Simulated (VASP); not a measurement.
# MnS (Fm-3m) in VASP: further runs

MnS is run at these levels: PBE+U, PBE; tasks: single point.

All numbers are computed with VASP 6.6.1; they aren't measurements. Logs are shortened: lines on timing, memory, paths and dates and some standing lists are left out, and cuts for length are marked.

**1. The cell of the first run**

Symmetry: Fm-3m, No. 225, cubic system. Conventional cell: a = 5.209 Å, b = 5.209 Å, c = 5.209 Å, α = 90.00°, β = 90.00°, γ = 90.00°. Mn (site symmetry m-3m) has 6 S at 2.60 Å within 3.4 Å. S (site symmetry m-3m) has 6 Mn at 2.60 Å within 3.4 Å.

**2. Single point, PBE+U**

INCAR

```
ALGO = Normal
EDIFF = 1E-6
ENCUT = 520
GGA = PE
ISIF = 2
ISMEAR = -1
LASPH = True
LCHARG = False
LDAU = True
LDAUJ = 0 0
LDAUL = 2 -1
LDAUPRINT = 1
LDAUTYPE = 2
LDAUU = 4 0
LMAXMIX = 4
LREAL = False
LWAVE = False
NBANDS = 27
NELM = 150
PREC = Accurate
SIGMA = 0.05
```

KPOINTS

```
k-points
0
Gamma
  4 8 8
```

POSCAR

```
MnS
1.0
    0.0000000000      5.2090000000      5.2090000000
    2.6045000000      0.0000000000      2.6045000000
    2.6045000000      2.6045000000      0.0000000000
Mn S
2 2
Direct
    0.0000000000      0.0000000000      0.0000000000
    0.5000000000      0.0000000000      0.0000000000
    0.2500000000      0.5000000000      0.5000000000
    0.7500000000      0.5000000000      0.5000000000
```

Potentials or basis: VASP PAW PBE potentials, release 64 (Mn_pv, S).

Started as:

```bash
$ cat potpaw_PBE.64/Mn_pv/POTCAR potpaw_PBE.64/S/POTCAR > POTCAR
$ mpirun -np 1 vasp_std > vasp.out
```

OUTCAR:

```text
EDIFF = 1E-6
   ENCUT = 520
   GGA = PE
   ISIF = 2
   ISMEAR = -1
   LASPH = True
   LREAL = False
   NELM = 150
   PREC = Accurate

 ion  position               nearest neighbor table
   1  0.000  0.000  0.000-   4 2.60   3 2.60   4 2.60   3 2.60   4 2.60   3 2.60
   2  0.500  0.000  0.000-   3 2.60   3 2.60   4 2.60   3 2.60   4 2.60   4 2.60
   3  0.250  0.500  0.500-   1 2.60   1 2.60   2 2.60   1 2.60   2 2.60   2 2.60
   4  0.750  0.500  0.500-   2 2.60   1 2.60   2 2.60   1 2.60   2 2.60   1 2.60

  LATTYP: Found a trigonal (rhomboedric) cell.
 ALAT       =     6.3796960351
 COS(alpha) =     0.8333333333

  Lattice vectors:

 A1 = (   2.6045000000,  -2.6045000000,  -5.2090000000)
 A2 = (   5.2090000000,  -2.6045000000,  -2.6045000000)
 A3 = (   2.6045000000,  -5.2090000000,  -2.6045000000)

Analysis of symmetry for initial positions (statically):
=====================================================================
 Subroutine PRICEL returns following result:

  LATTYP: Found a face centered cubic cell.
 ALAT       =     5.2090000000

  Lattice vectors:

 A1 = (   0.0000000000,   2.6045000000,   2.6045000000)
 A2 = (   2.6045000000,   0.0000000000,   2.6045000000)
 A3 = (   2.6045000000,   2.6045000000,   0.0000000000)

   2 primitive cells build up your supercell.

 Routine SETGRP: Setting up the symmetry group for a
 trigonal (rhombohedral) supercell.

 Subroutine GETGRP returns: Found 12 space group operations
 (whereof 12 operations were pure point group operations)
 out of a pool of 12 trial point group operations.

The static configuration has the point symmetry D_3d.

Analysis of symmetry for dynamics (positions and initial velocities):
=====================================================================
 Subroutine PRICEL returns following result:

  LATTYP: Found a face centered cubic cell.
 ALAT       =     5.2090000000

  Lattice vectors:

 A1 = (   0.0000000000,   2.6045000000,   2.6045000000)
 A2 = (   2.6045000000,   0.0000000000,   2.6045000000)
 A3 = (   2.6045000000,   2.6045000000,   0.0000000000)

   2 primitive cells build up your supercell.

 Routine SETGRP: Setting up the symmetry group for a
 trigonal (rhombohedral) supercell.

 Subroutine GETGRP returns: Found 12 space group operations
 (whereof 12 operations were pure point group operations)
 out of a pool of 12 trial point group operations.

The dynamic configuration has the point symmetry D_3d.

 Subroutine INISYM returns: Found 12 space group operations
 (whereof 12 operations are pure point group operations),
 and found     2 'primitive' translations

----------------------------------------------------------------------------------------

                                     Primitive cell

  volume of cell :      35.3348

  direct lattice vectors                    reciprocal lattice vectors
     0.000000000  2.604500000  2.604500000    -0.191975427  0.191975427  0.191975427
     2.604500000  0.000000000  2.604500000     0.191975427 -0.191975427  0.191975427
[... 125 lines left out ...]
  volume/ion in A,a.u.               =      17.67       119.23
  Fermi-wavevector in a.u.,A,eV,Ry     =   1.331246  2.515690 24.112464  1.772216
  Thomas-Fermi vector in A             =   2.460272
   LORBIT       =      0    0 simple, 1 ext, 2 COOP (PROOUT), +10 PAW based schemes
 LDA+U is selected, type is set to LDAUTYPE =  2
   angular momentum for each species LDAUL =     2   -1
   U (eV)           for each species LDAUU =   4.0  0.0
   J (eV)           for each species LDAUJ =   0.0  0.0
   GGA     = PE    functional components
   LHFCALC =     F    Hartree Fock is set to
   AEXX    =    0.0000 exact exchange contribution
   IVDW    =     0    specifies the selected vdW correction
   LEPSILON=     F    determine dielectric tensor
   LRPA    =     F    only Hartree local field effects (RPA)
 non-spin polarized calculation
  energy-cutoff  :      520.00
  volume of cell :       70.67
 maximum number of plane-waves:      1918
 NGX is ok and might be reduce to    56
   NGX = 27   NGY = 13   NGZ = 13

atom =   1  type =  1  l = 2

 onsite density matrix

spin component  1

  0.7707  0.0000 -0.0000 -0.0000 -0.0000
  0.0000  0.7707 -0.0000  0.0000  0.0000
 -0.0000 -0.0000  0.1157  0.0000  0.0000
 -0.0000  0.0000  0.0000  0.7707  0.0000
 -0.0000  0.0000  0.0000  0.0000  0.1157

spin component  2

  0.7707  0.0000 -0.0000 -0.0000 -0.0000
  0.0000  0.7707 -0.0000  0.0000  0.0000
 -0.0000 -0.0000  0.1157  0.0000  0.0000
 -0.0000  0.0000  0.0000  0.7707  0.0000
 -0.0000  0.0000  0.0000  0.0000  0.1157

 occupancies and eigenvectors

  o =  0.1157  v = -0.0000 -0.0000 -0.0314 -0.0000  0.9995  0.0000  0.0000  0.0000  0.0000  0.0000      0.0000  0.0000  0.0000  0.0000  0.0000  0.0000  0.0000  0.0000  0.0000  0.0000
  o =  0.1157  v =  0.0000  0.0000  0.0000  0.0000  0.0000 -0.0000 -0.0000 -0.0314 -0.0000  0.9995      0.0000  0.0000  0.0000  0.0000  0.0000  0.0000  0.0000  0.0000  0.0000  0.0000
  o =  0.1157  v = -0.0000 -0.0000 -0.9995  0.0000 -0.0314  0.0000  0.0000  0.0000  0.0000  0.0000      0.0000  0.0000  0.0000  0.0000  0.0000  0.0000  0.0000  0.0000  0.0000  0.0000
  o =  0.1157  v =  0.0000  0.0000  0.0000  0.0000  0.0000 -0.0000 -0.0000 -0.9995  0.0000 -0.0314      0.0000  0.0000  0.0000  0.0000  0.0000  0.0000  0.0000  0.0000  0.0000  0.0000
  o =  0.7707  v =  0.0000  0.0000  0.0000  0.0000  0.0000  0.5774 -0.5774  0.0000  0.5774 -0.0000      0.0000  0.0000  0.0000  0.0000  0.0000  0.0000  0.0000  0.0000  0.0000  0.0000
  o =  0.7707  v =  0.5774 -0.5774  0.0000  0.5774 -0.0000  0.0000  0.0000  0.0000  0.0000  0.0000      0.0000  0.0000  0.0000  0.0000  0.0000  0.0000  0.0000  0.0000  0.0000  0.0000
  o =  0.7707  v =  0.0056 -0.7043 -0.0000 -0.7099 -0.0000  0.0000  0.0000  0.0000  0.0000  0.0000      0.0000  0.0000  0.0000  0.0000  0.0000  0.0000  0.0000  0.0000  0.0000  0.0000
  o =  0.7707  v =  0.0000  0.0000  0.0000  0.0000  0.0000  0.0056 -0.7043 -0.0000 -0.7099 -0.0000      0.0000  0.0000  0.0000  0.0000  0.0000  0.0000  0.0000  0.0000  0.0000  0.0000
  o =  0.7707  v =  0.8165  0.4131 -0.0000 -0.4034  0.0000  0.0000  0.0000  0.0000  0.0000  0.0000      0.0000  0.0000  0.0000  0.0000  0.0000  0.0000  0.0000  0.0000  0.0000  0.0000
  o =  0.7707  v =  0.0000  0.0000  0.0000  0.0000  0.0000  0.8165  0.4131 -0.0000 -0.4034  0.0000      0.0000  0.0000  0.0000  0.0000  0.0000  0.0000  0.0000  0.0000  0.0000  0.0000

atom =   2  type =  1  l = 2

 onsite density matrix

spin component  1

  0.7707  0.0000 -0.0000 -0.0000 -0.0000
  0.0000  0.7707 -0.0000  0.0000  0.0000
 -0.0000 -0.0000  0.1157  0.0000  0.0000
 -0.0000  0.0000  0.0000  0.7707  0.0000
 -0.0000  0.0000  0.0000  0.0000  0.1157

spin component  2

  0.7707  0.0000 -0.0000 -0.0000 -0.0000
  0.0000  0.7707 -0.0000  0.0000  0.0000
 -0.0000 -0.0000  0.1157  0.0000  0.0000
 -0.0000  0.0000  0.0000  0.7707  0.0000
 -0.0000  0.0000  0.0000  0.0000  0.1157

 occupancies and eigenvectors

  o =  0.1157  v = -0.0000 -0.0000 -0.0341 -0.0000  0.9994  0.0000  0.0000  0.0000  0.0000  0.0000      0.0000  0.0000  0.0000  0.0000  0.0000  0.0000  0.0000  0.0000  0.0000  0.0000
  o =  0.1157  v =  0.0000  0.0000  0.0000  0.0000  0.0000 -0.0000 -0.0000 -0.0341 -0.0000  0.9994      0.0000  0.0000  0.0000  0.0000  0.0000  0.0000  0.0000  0.0000  0.0000  0.0000
  o =  0.1157  v =  0.0000  0.0000  0.9994 -0.0000  0.0341  0.0000  0.0000  0.0000  0.0000  0.0000      0.0000  0.0000  0.0000  0.0000  0.0000  0.0000  0.0000  0.0000  0.0000  0.0000
  o =  0.1157  v =  0.0000  0.0000  0.0000  0.0000  0.0000  0.0000  0.0000  0.9994 -0.0000  0.0341      0.0000  0.0000  0.0000  0.0000  0.0000  0.0000  0.0000  0.0000  0.0000  0.0000
  o =  0.7707  v =  0.0000  0.0000  0.0000  0.0000  0.0000  0.5774 -0.5774  0.0000  0.5774 -0.0000      0.0000  0.0000  0.0000  0.0000  0.0000  0.0000  0.0000  0.0000  0.0000  0.0000
  o =  0.7707  v =  0.5774 -0.5774  0.0000  0.5774 -0.0000  0.0000  0.0000  0.0000  0.0000  0.0000      0.0000  0.0000  0.0000  0.0000  0.0000  0.0000  0.0000  0.0000  0.0000  0.0000
  o =  0.7707  v =  0.0000  0.0000  0.0000  0.0000  0.0000  0.4692 -0.3441 -0.0000 -0.8133 -0.0000      0.0000  0.0000  0.0000  0.0000  0.0000  0.0000  0.0000  0.0000  0.0000  0.0000
  o =  0.7707  v =  0.4692 -0.3441 -0.0000 -0.8133 -0.0000  0.0000  0.0000  0.0000  0.0000  0.0000      0.0000  0.0000  0.0000  0.0000  0.0000  0.0000  0.0000  0.0000  0.0000  0.0000
  o =  0.7707  v =  0.6682  0.7404 -0.0000  0.0722  0.0000  0.0000  0.0000  0.0000  0.0000  0.0000      0.0000  0.0000  0.0000  0.0000  0.0000  0.0000  0.0000  0.0000  0.0000  0.0000
  o =  0.7707  v =  0.0000  0.0000  0.0000  0.0000  0.0000  0.6682  0.7404 -0.0000  0.0722  0.0000      0.0000  0.0000  0.0000  0.0000  0.0000  0.0000  0.0000  0.0000  0.0000  0.0000

 number of electron      37.9999969 magnetization

 Free energy of the ion-electron system (eV)
  ---------------------------------------------------
  ext. energy  EPLUGINS =         0.00000000
  ---------------------------------------------------
  free energy    TOTEN  =       -16.72256816 eV

  energy without entropy =      -16.57329394  energy(sigma->0) =      -16.64793105

 E-fermi :   5.1622     XC(G=0): -10.6911

 val. band max:        5.1603809235   @ k =  -0.2500   0.1250   0.0000
 cond. band min:       5.1688995927   @ k =   0.0000   0.5000   0.0000
 fundamental gap:      0.0085186692
 Fermi energy:         5.1621554729

 k-point     1 :       0.0000    0.0000    0.0000
  band No.  band energies     occupation
      1     -41.7606      2.00000
      2     -41.7525      2.00000
      3     -41.7524      2.00000
      4     -41.7512      2.00000
      5     -41.7511      2.00000
      6     -41.7511      2.00000
[... 709 lines left out ...]
     26      11.6512      0.00000
     27      12.4869      0.00000

 [... further k-points ...]
[... 5 lines left out ...]
  --------------------------------------------------------------------------------------
  -------------------------------------------------------------------------------------
  Total       -6.4125227     -6.4125227     -6.4125227     -0.0003491      0.0003491     -0.0003491
  in kB     -145.3805884   -145.3805884   -145.3805884     -0.0079137      0.0079137     -0.0079137
  external PRESSURE =    -145.3805884 kB  Pullay stress =       0.0000000 kB

 VOLUME and BASIS-vectors are now :
 -----------------------------------------------------------------------------
  energy-cutoff  :      520.00
  volume of cell :       70.67
      direct lattice vectors                 reciprocal lattice vectors
     0.000000000  5.209000000  5.209000000    -0.095987714  0.095987714  0.095987714
     2.604500000  0.000000000  2.604500000     0.191975427 -0.191975427  0.191975427
     2.604500000  2.604500000  0.000000000     0.191975427  0.191975427 -0.191975427

 POSITION                                       TOTAL-FORCE (eV/Angst)
 -----------------------------------------------------------------------------------
      0.00000      0.00000      0.00000         0.000000      0.000000      0.000000
      0.00000      2.60450      2.60450        -0.000000     -0.000000     -0.000000
      2.60450      2.60450      2.60450        -0.000000      0.000000      0.000000
      2.60450      5.20900      5.20900         0.000000      0.000000      0.000000
 -----------------------------------------------------------------------------------
    total drift:                                0.000000      0.000000     -0.000000

  FREE ENERGIE OF THE ION-ELECTRON SYSTEM (eV)
  ---------------------------------------------------
  free  energy   TOTEN  =       -16.7225681559 eV

  energy  without entropy=      -16.5732939359  energy(sigma->0) =      -16.64793105
```

Wall time 2.2 min (1 thread of Oxide Virtual Turin-like, shared host); peak memory 0.19 GiB.

Results:

```
Free energy            : -16.7226 eV
Pressure               : -14.5 GPa
Band gap on the k mesh : zero (bands 19 and 20 overlap by 0.44 eV)
```

Levels at points of the mesh, in eV from the Fermi level:
```tsv
k point	band 17	band 18	band 19	band 20	band 21	band 22	band 23	band 24
(0.00, 0.00, 0.00)	-0.62	-0.13	-0.13	0.01	1.43	1.43	3.57	4.03
(0.50, 0.00, 0.00)	-0.40	-0.40	-0.31	-0.31	2.77	2.77	2.77	2.77
(0.00, 0.50, 0.00)	-0.16	-0.13	-0.13	0.01	1.83	2.53	3.13	4.03
(0.50, 0.50, 0.00)	-0.13	-0.13	-0.06	-0.06	2.65	2.65	2.97	2.97
```

Eigenvalues of the final occupation matrices:
```
    site  spin  trace               eigenvalues
site 1 d     1   2.54  0.12 0.12 0.77 0.77 0.77
site 1 d     2   2.54  0.12 0.12 0.77 0.77 0.77
site 2 d     1   2.54  0.12 0.12 0.77 0.77 0.77
site 2 d     2   2.54  0.12 0.12 0.77 0.77 0.77
```

Caveat: the cell stands under tension; the run has no spin polarisation; U without spin polarisation on a metal has little footing. Spin polarisation is off, so any magnetic state and its effect on volume and gap are missing.

**3. Single point, PBE, collinear spin, ferromagnetic start**

INCAR

```
SYSTEM = MnS
PREC = Accurate
ENCUT = 520
EDIFF = 1E-7
ISMEAR = -1
SIGMA = 0.05
LREAL = .False.
LASPH = .True.
NELM = 150
ALGO = Normal
ISIF = 2
LWAVE = .False.
LCHARG = .False.
ISPIN = 2
MAGMOM = 4.5 4.5 0 0
LORBIT = 11
LMAXMIX = 4
GGA = PE
NBANDS = 31
```

KPOINTS

```
Automatic mesh
0
Gamma
  4 8 8
  0 0 0
```

POSCAR is that of step 2.

Potentials or basis: VASP PAW PBE potentials, release 64 (Mn_pv, S).

Started as:

```bash
$ cat potpaw_PBE.64/Mn_pv/POTCAR potpaw_PBE.64/S/POTCAR > POTCAR
$ mpirun -np 1 vasp_std > vasp.out
```

Wall time 5 min (1 thread of Oxide Virtual Turin-like, shared host); peak memory 0.25 GiB.

The run converged. Its results:

```
Free energy                                           : -28.1490 eV
Pressure                                              : -3.2 GPa
Net moment                                            : 9.38 μB per cell
Site moments                                          : Mn +4.25; S +0.10 μB
Valence electrons inside the program's atomic spheres : Mn 11.31; S 3.73
```

Levels at points of the mesh, in eV from the Fermi level:
Spin up:
```
           k point  band 22  band 23  band 24  band 25  band 26  band 27
(0.00, 0.00, 0.00)    -1.91     0.36     0.36     1.68     2.79     5.35
(0.50, 0.00, 0.00)    -0.60    -0.60    -0.60     3.52     3.52     6.89
(0.00, 0.50, 0.00)    -2.28     0.36     0.36     0.82     2.79     5.35
(0.50, 0.50, 0.00)    -1.38    -1.25    -1.25     2.93     2.93     5.78
```
Spin down:
| k point | band 12 | band 13 | band 14 | band 15 | band 16 | band 17 |
| --- | --- | --- | --- | --- | --- | --- |
| (0.00, 0.00, 0.00) | -1.70 | -1.70 | -1.70 | 0.28 | 0.28 | 0.28 |
| (0.50, 0.00, 0.00) | -2.78 | -2.78 | -2.78 | 0.71 | 0.71 | 0.71 |
| (0.00, 0.50, 0.00) | -3.39 | -3.22 | -3.22 | -0.83 | 0.75 | 1.24 |
| (0.50, 0.50, 0.00) | -4.13 | -3.32 | -3.32 | 0.34 | 0.34 | 1.29 |

Caveat: the cell stands under tension; semilocal functionals often make such compounds metallic where correlation or magnetic order opens a gap, which also shifts bond lengths; only a ferromagnetic start was run, and an antiferromagnetic order may lie lower in energy.
